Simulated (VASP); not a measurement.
# TiAl (P4/mmm) in VASP: single point with PBEsol

Aim: the single point of TiAl with PBEsol.

Program: VASP 6.6.1. These are calculated values, not measurements. Logs are shortened: lines on timing, memory, paths and dates and some standing lists are left out, and cuts for length are marked.

**1. The cell of the first run**

It takes space group P4/mmm (No. 123, tetragonal). The conventional cell has a = 3.200 Å, b = 3.200 Å, c = 3.072 Å, α = 90.00°, β = 90.00°, γ = 90.00°. Within 3.6 Å of Ti (site symmetry 4/mmm) lie 8 Al at 2.73 Å and 6 Ti at 3.07 to 3.20 Å. Within 3.6 Å of Al (site symmetry 4/mmm) lie 8 Ti at 2.73 Å and 6 Al at 3.07 to 3.20 Å.

**2. Single point, PBEsol**

The input, INCAR:

```
SYSTEM = TiAl
PREC     = Accurate       ! precision mode
ENCUT    = 500            ! plane-wave cutoff, eV
EDIFF    = 1E-6           ! SCF threshold, eV
ISMEAR   = 0              ! smearing method
SIGMA    = 0.15           ! smearing width, eV
LREAL    = .False.        ! projectors in reciprocal space
LASPH    = .True.         ! aspherical terms in the spheres
NELM     = 120            ! most SCF steps
ALGO     = Normal         ! electronic algorithm
ISIF     = 2              ! what is computed and relaxed
LWAVE    = .False.        ! write WAVECAR
LCHARG   = .False.        ! write CHGCAR
GGA      = PS             ! functional
NBANDS   = 14             ! bands
GGA_COMPAT= .False.
```

The input, KPOINTS:

```
Automatic mesh
0
Gamma
  22 22 22
  0 0 0
```

The input, POSCAR:

```
TiAl
1.0
    3.1997188221      0.0000000000      0.0000000000
    0.0000000000      3.1997188221      0.0000000000
    0.0000000000      0.0000000000      3.0717300692
Ti Al
1 1
Direct
    0.0000000000      0.0000000000      0.0000000000
    0.5000000000      0.5000000000      0.5000000000
```

Potentials or basis: VASP PAW PBE potentials, release 64 (Ti_sv, Al).

The run is started by

```
$ cat potpaw_PBE.64/Ti_sv/POTCAR potpaw_PBE.64/Al/POTCAR > POTCAR
$ mpirun -np 1 vasp_std > vasp.out
```

OUTCAR:

```text
SYSTEM = TiAl
   PREC = Accurate
   ENCUT = 500
   EDIFF = 1E-6
   ISMEAR = 0
   LREAL = .False.
   LASPH = .True.
   NELM = 120
   ISIF = 2
   GGA = PS

 ion  position               nearest neighbor table
   1  0.000  0.000  0.000-   2 2.73   2 2.73   2 2.73   2 2.73   2 2.73   2 2.73   2 2.73   2 2.73

   2  0.500  0.500  0.500-   1 2.73   1 2.73   1 2.73   1 2.73   1 2.73   1 2.73   1 2.73   1 2.73

  LATTYP: Found a simple tetragonal cell.
 ALAT       =     3.1997188221
 C/A-ratio  =     0.9600000000

  Lattice vectors:

 A1 = (   3.1997188221,   0.0000000000,   0.0000000000)
 A2 = (   0.0000000000,   3.1997188221,   0.0000000000)
 A3 = (   0.0000000000,   0.0000000000,   3.0717300692)

Analysis of symmetry for initial positions (statically):
=====================================================================
 Subroutine PRICEL returns:
 Original cell was already a primitive cell.

 Routine SETGRP: Setting up the symmetry group for a
 simple tetragonal supercell.

 Subroutine GETGRP returns: Found 16 space group operations
 (whereof 16 operations were pure point group operations)
 out of a pool of 16 trial point group operations.

The static configuration has the point symmetry D_4h.

Analysis of symmetry for dynamics (positions and initial velocities):
=====================================================================
 Subroutine PRICEL returns:
 Original cell was already a primitive cell.

 Routine SETGRP: Setting up the symmetry group for a
 simple tetragonal supercell.

 Subroutine GETGRP returns: Found 16 space group operations
 (whereof 16 operations were pure point group operations)
 out of a pool of 16 trial point group operations.

The dynamic configuration has the point symmetry D_4h.

 Subroutine INISYM returns: Found 16 space group operations
 (whereof 16 operations are pure point group operations),
 and found     1 'primitive' translations

----------------------------------------------------------------------------------------

                                     Primitive cell

  volume of cell :      31.4490

  direct lattice vectors                    reciprocal lattice vectors
     3.199718822  0.000000000  0.000000000     0.312527461  0.000000000  0.000000000
     0.000000000  3.199718822  0.000000000     0.000000000  0.312527461  0.000000000
     0.000000000  0.000000000  3.071730069     0.000000000  0.000000000  0.325549439

  length of vectors
     3.199718822  3.199718822  3.071730069     0.312527461  0.312527461  0.325549439

  position of ions in fractional coordinates (direct lattice)
     0.000000000  0.000000000  0.000000000
     0.500000000  0.500000000  0.500000000

  ion indices of the primitive-cell ions
   primitive index   ion index
                 1           1
                 2           2

----------------------------------------------------------------------------------------

 KPOINTS: Automatic mesh

Automatic generation of k-mesh.
 Grid dimensions read from file:
 generate k-points for:   22   22   22

 Generating k-lattice:

  Cartesian coordinates                     Fractional coordinates (reciprocal lattice)
     0.014205794  0.000000000  0.000000000     0.045454545  0.000000000  0.000000000
     0.000000000  0.014205794  0.000000000     0.000000000  0.045454545  0.000000000
     0.000000000  0.000000000  0.014797702     0.000000000  0.000000000  0.045454545

  Length of vectors
     0.014205794  0.014205794  0.014797702

  Shift w.r.t. Gamma in fractional coordinates (k-lattice)
     0.000000000  0.000000000  0.000000000

 Subroutine IBZKPT returns following result:
 ===========================================

 Found    936 irreducible k-points:

 Following reciprocal coordinates:
            Coordinates               Weight
  0.000000  0.000000  0.000000      1.000000
  0.045455  0.000000  0.000000      4.000000
  0.090909  0.000000  0.000000      4.000000
  0.136364  0.000000  0.000000      4.000000
  0.181818  0.000000  0.000000      4.000000
  0.227273  0.000000  0.000000      4.000000
[... 16 lines left out ...]
  0.500000  0.045455  0.000000      4.000000
  0.090909  0.090909  0.000000      4.000000
 [... further k-points ...]
   k-points           NKPTS =    936   k-points in BZ     NKDIM =    936   number of bands    NBANDS=     14
   number of dos      NEDOS =    301   number of ions     NIONS =      2
   total plane-waves  NPLWV =  13824
   dimension x,y,z NGX =    24 NGY =   24 NGZ =   24
   dimension x,y,z NGXF=    48 NGYF=   48 NGZF=   48
   ions per type =               1   1
   NGX,Y,Z   is equivalent  to a cutoff of  12.47, 12.47, 12.99 a.u.
   NGXF,Y,Z  is equivalent  to a cutoff of  24.94, 24.94, 25.98 a.u.
 SYSTEM =  TiAl
   PREC   = accura    normal or accurate (medium, high low for compatibility)
   ISTART =      0    job   : 0-new  1-cont  2-samecut
   ICHARG =      2    charge: 1-file 2-atom 10-const
   ISPIN  =      1    spin polarized calculation?
   LNONCOLLINEAR =      F non collinear calculations
   LSORBIT =      F    spin-orbit coupling
   LASPH  =      T    aspherical Exc in radial PAW
   ENCUT  =  500.0 eV  36.75 Ry    6.06 a.u.   5.83  5.83  5.60*2*pi/ulx,y,z
   NELM   =    120;   NELMIN=  2; NELMDL= -5     # of ELM steps
   EDIFF  = 0.1E-05   stopping-criterion for ELM
   LREAL  =      F    real-space projection
   EDIFFG = 0.1E-04   stopping-criterion for IOM
   NSW    =      0    number of steps for IOM
   IBRION =     -1    ionic relax: 0-MD 1-quasi-New 2-CG
   NFREE  =      0    steps in history (QN), initial steepest desc. (CG)
   ISIF   =      2    stress and relaxation
   ISYM   =      2    0-nonsym 1-usesym 2-fastsym
   POTIM  = 0.5000    time-step for ionic-motion
   TEBEG  =    0.0;   TEEND  =   0.0 temperature during run
   PSTRESS=    0.0 pullay stress
   NELECT =      15.0000    total number of electrons
   NUPDOWN=      -1.0000    fix difference up-down
   EMIN   =  10.00;   EMAX   =-10.00  energy-range for DOS
   EFERMI =   0.00;   METHOD = LEGACY
   ISMEAR =     0;   SIGMA  =   0.15  broadening in eV -4-tet -1-fermi 0-gaus
   EFERMI_NEDOS =   21; number of points for ismear=-14 and -15
   IALGO  =     38    algorithm
   IMIX   =      4    mixing-type and parameters
     AMIX     =   0.40;   BMIX     =  1.00
     AMIX_MAG =   1.60;   BMIX_MAG =  1.00
  volume/ion in A,a.u.               =      15.72       106.11
  Fermi-wavevector in a.u.,A,eV,Ry     =   1.279096  2.417140 22.260297  1.636086
  Thomas-Fermi vector in A             =   2.411601
   LORBIT       =      0    0 simple, 1 ext, 2 COOP (PROOUT), +10 PAW based schemes
   GGA     = PS    functional components
   LHFCALC =     F    Hartree Fock is set to
   AEXX    =    0.0000 exact exchange contribution
   IVDW    =     0    specifies the selected vdW correction
   LEPSILON=     F    determine dielectric tensor
   LRPA    =     F    only Hartree local field effects (RPA)
 non-spin polarized calculation
 Gauss-broadening in eV      SIGMA  =   0.15
  energy-cutoff  :      500.00
  volume of cell :       31.45
 maximum number of plane-waves:       820
 NGX is ok and might be reduce to    24

 number of electron      15.0000000 magnetization

 Free energy of the ion-electron system (eV)
  ---------------------------------------------------
  ext. energy  EPLUGINS =         0.00000000
  ---------------------------------------------------
  free energy    TOTEN  =       -12.98529075 eV

  energy without entropy =      -12.95762276  energy(sigma->0) =      -12.97145675

 E-fermi :   8.8919     XC(G=0): -11.2821

 val. band max:        8.8907652411   @ k =   0.1818   0.0909   0.3636
 cond. band min:       8.8930722157   @ k =   0.2727   0.1818   0.2727
 fundamental gap:      0.0023069746
 Fermi energy:         8.8918682822

 k-point     1 :       0.0000    0.0000    0.0000
  band No.  band energies     occupation
      1     -47.7117      2.00000
      2     -24.0316      2.00000
      3     -24.0316      2.00000
      4     -23.9686      2.00000
      5      -0.4502      2.00000
      6       7.3653      2.00000
      7       7.4639      2.00000
      8      10.6025      0.00000
      9      10.8244      0.00000
     10      10.8244      0.00000
     11      13.0521      0.00000
     12      13.0521      0.00000
     13      14.2035      0.00000
     14      17.7971      0.00000

 k-point     2 :       0.0455    0.0000    0.0000
  band No.  band energies     occupation
      1     -47.7114      2.00000
      2     -24.0350      2.00000
      3     -24.0313      2.00000
      4     -23.9683      2.00000
      5      -0.4174      2.00000
      6       7.3536      2.00000
      7       7.4710      2.00000
      8      10.5355      0.00000
      9      10.7775      0.00000
     10      10.8281      0.00000
     11      12.9188      0.00000
     12      13.1442      0.00000
     13      14.2752      0.00000
     14      17.7705      0.00000

 k-point     3 :       0.0909    0.0000    0.0000
  band No.  band energies     occupation
      1     -47.7105      2.00000
      2     -24.0450      2.00000
      3     -24.0304      2.00000
      4     -23.9675      2.00000
      5      -0.3194      2.00000
      6       7.2984      2.00000
      7       7.5039      2.00000
      8      10.3609      0.00000
      9      10.6491      0.00000
     10      10.8389      0.00000
     11      12.5895      0.00000
     12      13.3941      0.00000
     13      14.4782      0.00000
     14      17.6369      0.00000
[... 324 lines left out ...]
 k-point    23 :       0.5000    0.0455    0.0000
  band No.  band energies     occupation
      1     -47.6972      2.00000
      2     -24.1982      2.00000
      3     -24.0200      2.00000
      4     -23.9546      2.00000
      5       2.7472      2.00000
      6       3.6559      2.00000
      7       8.3049      2.00000
      8       8.8266      1.46164
      9       9.3703      0.00001
     10      10.9824      0.00000
     11      11.8458      0.00000
     12      15.4196      0.00000
     13      17.7487      0.00000
     14      18.2976      0.00000

 k-point    24 :       0.0909    0.0909    0.0000
  band No.  band energies     occupation
      1     -47.7094      2.00000
      2     -24.0446      2.00000
      3     -24.0430      2.00000
      4     -23.9664      2.00000
      5      -0.1901      2.00000
      6       7.2957      2.00000
      7       7.4901      2.00000
      8      10.0967      0.00000
      9      10.6000      0.00000
     10      10.7412      0.00000
     11      12.8214      0.00000
     12      13.0017      0.00000
     13      14.7373      0.00000
     14      17.8702      0.00000

 [... further k-points ...]
[... 5 lines left out ...]
  --------------------------------------------------------------------------------------
  -------------------------------------------------------------------------------------
  Total        0.0871076      0.0871076     -0.1743962      0.0000000      0.0000000      0.0000000
  in kB        4.4377189      4.4377189     -8.8846632      0.0000000      0.0000000      0.0000000
  external PRESSURE =      -0.0030751 kB  Pullay stress =       0.0000000 kB

 VOLUME and BASIS-vectors are now :
 -----------------------------------------------------------------------------
  energy-cutoff  :      500.00
  volume of cell :       31.45
      direct lattice vectors                 reciprocal lattice vectors
     3.199718822  0.000000000  0.000000000     0.312527461  0.000000000  0.000000000
     0.000000000  3.199718822  0.000000000     0.000000000  0.312527461  0.000000000
     0.000000000  0.000000000  3.071730069     0.000000000  0.000000000  0.325549439

 POSITION                                       TOTAL-FORCE (eV/Angst)
 -----------------------------------------------------------------------------------
      0.00000      0.00000      0.00000         0.000000      0.000000      0.000000
      1.59986      1.59986      1.53587         0.000000      0.000000      0.000000
 -----------------------------------------------------------------------------------
    total drift:                               -0.000000      0.000000      0.000000

  FREE ENERGIE OF THE ION-ELECTRON SYSTEM (eV)
  ---------------------------------------------------
  free  energy   TOTEN  =       -12.9852907452 eV

  energy  without entropy=      -12.9576227625  energy(sigma->0) =      -12.97145675
```

Run time: 6.3 min. Hardware: 1 thread of Oxide Virtual Turin-like, shared host; peak memory 0.44 GiB.

Results:

* Free energy: -12.9853 eV
* Pressure: 0.0 GPa
* Band gap on the k mesh: zero (an odd number of electrons rules out a gap without spin polarisation)

Levels at points of the mesh, in eV from the Fermi level:
```
           k point  band 3  band 4  band 5  band 6  band 7  band 8  band 9  band 10  band 11  band 12
(0.00, 0.00, 0.00)  -32.92  -32.86   -9.34   -1.53   -1.43    1.71    1.93     1.93     4.16     4.16
(0.50, 0.00, 0.00)  -32.91  -32.85   -6.16   -5.27   -0.60   -0.02    0.47     2.12     2.96     6.55
(0.50, 0.50, 0.00)  -33.07  -32.83   -5.23   -2.22   -2.22   -1.55    0.94     0.94     2.73     4.57
(0.00, 0.00, 0.50)  -32.90  -32.90   -5.76   -5.17   -0.48    0.01    0.01     1.98     3.42     6.55
(0.50, 0.00, 0.50)  -33.06  -32.89   -4.96   -2.12   -1.89   -1.45    0.56     0.66     2.89     5.01
(0.50, 0.50, 0.50)  -33.04  -33.04   -3.15   -3.14   -3.14    0.80    2.82     2.93     2.93     3.01
```

Caveat: the PAW data sets were made with another functional, which shifts forces and pressure a little.
